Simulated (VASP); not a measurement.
Write the native input for VASP 6.6.1 that does the following.

| Item | Value |
| --- | --- |
| Task | single point |
| Functional | PBE |
| Potentials or basis | VASP PAW PBE potentials, release 64 (Al, B, P) |
| Cutoff | 500 eV |
| k mesh | 12 × 12 × 12 |
| Occupations | gaussian, width 0.1 eV |
| Spin | no spin polarisation |
| Dipole correction | no |
| Further INCAR settings | ALGO = Normal; EDIFF = 1e-06; NBANDS = 20 |

The structure of Al3BP2 lies in POSCAR:

```
Al3BP2
1.0
    3.1018588163      1.7908590226      2.7604110800
   -3.1018588163      1.7908590226      2.7604110800
    0.0000000000     -3.5817180452      2.7604110800
Al B P
3 1 2
Direct
    0.0000000000      0.5000000000      0.0000000000
    0.5000000000      0.0000000000      0.0000000000
    0.0000000000      0.0000000000      0.5000000000
    0.0000000000      0.0000000000      0.0000000000
    0.6295639660      0.6295639660      0.6295639660
    0.3704360340      0.3704360340      0.3704360340
```

The cell was generated, and may not be a known phase.

The input as run:

INCAR

```
PREC = Accurate
ENCUT = 500
EDIFF = 1E-6
ISMEAR = 0
SIGMA = 0.1
LREAL = F
LASPH = T
NELM = 120
ALGO = Normal
ISIF = 2
LWAVE = F
LCHARG = F
GGA = PE
NBANDS = 20
GGA_COMPAT = F
```

KPOINTS

```
Automatic mesh
0
Gamma
  12 12 12
```

Potentials or basis: VASP PAW PBE potentials, release 64 (Al, B, P).

Launch:

```console
$ cat potpaw_PBE.64/Al/POTCAR potpaw_PBE.64/B/POTCAR potpaw_PBE.64/P/POTCAR > POTCAR
$ mpirun -np 1 vasp_std > vasp.out
```

It gave:

* Pressure: -0.1 GPa
* Largest force: 0.056 eV/Å
* Band gap on the k mesh: zero (bands 11 and 12 overlap by 2.47 eV)

Run time: 4.2 min on 1 thread of Intel Xeon 8481C, on a shared host, peak memory 0.41 GiB.
